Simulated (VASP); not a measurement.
Crystal: TiB.

```
Ti B
1.0
     0.00000    2.10100    2.10100
     2.10100    0.00000    2.10100
     2.10100    2.10100    0.00000
Ti B
1 1
Cartesian
  1.0371 1.0206 1.0568
  0.0610 0.0103 -0.0562
```

```yaml
Program: VASP 6.6.1
Task: relaxation of the atoms
Functional: LDA
Potentials_or_basis: VASP PAW LDA potentials, release 64 (Ti_sv, B)
Cutoff: 450 eV
k_mesh: 9 × 9 × 9
Occupations: fermi-dirac, width 0.05 eV
Spin: no spin polarisation
```

At the start: pressure 105.5 GPa; volume 9.27 Å³/atom.

Task: How do energy, volume and symmetry change on relaxing?

Result: Over 7 steps the energy falls by 51.5 meV/atom; space group R3m (No. 160, to 0.1 Å) before, F-43m (No. 216, to 0.1 Å).

The path:
| step | energy change (eV) | largest force (eV/Å) | pressure (GPa) |
| --- | --- | --- | --- |
| 1 | 0.0000 | 1.8540 | 105.54 |
| 2 | -0.0421 | 1.6806 | 105.34 |
| 3 | -0.1019 | 0.2245 | 105.05 |
| 4 | -0.1022 | 0.1914 | 105.04 |
| 5 | -0.1031 | 0.0310 | 105.04 |
| 6 | -0.1031 | 0.0205 | 105.04 |
| 7 | -0.1031 | 0.0005 | 105.04 |

Final structure:
```xyz
2
Lattice="0.0000 2.1010 2.1010 2.1010 0.0000 2.1010 2.1010 2.1010 0.0000" Properties=species:S:1:pos:R:3 pbc="T T T"
Ti    1.0743    1.0407    1.0256
B     0.0238    2.0912    2.0761
```

Run time: a run of the LDA relaxation behind this (2 atoms in its input) took 6.5 min of wall time on one MPI rank of AMD EPYC 7R43 (Zen 3). The command was `mpirun -np 1 vasp_std > vasp.out`. The host was shared, so the time is rough.
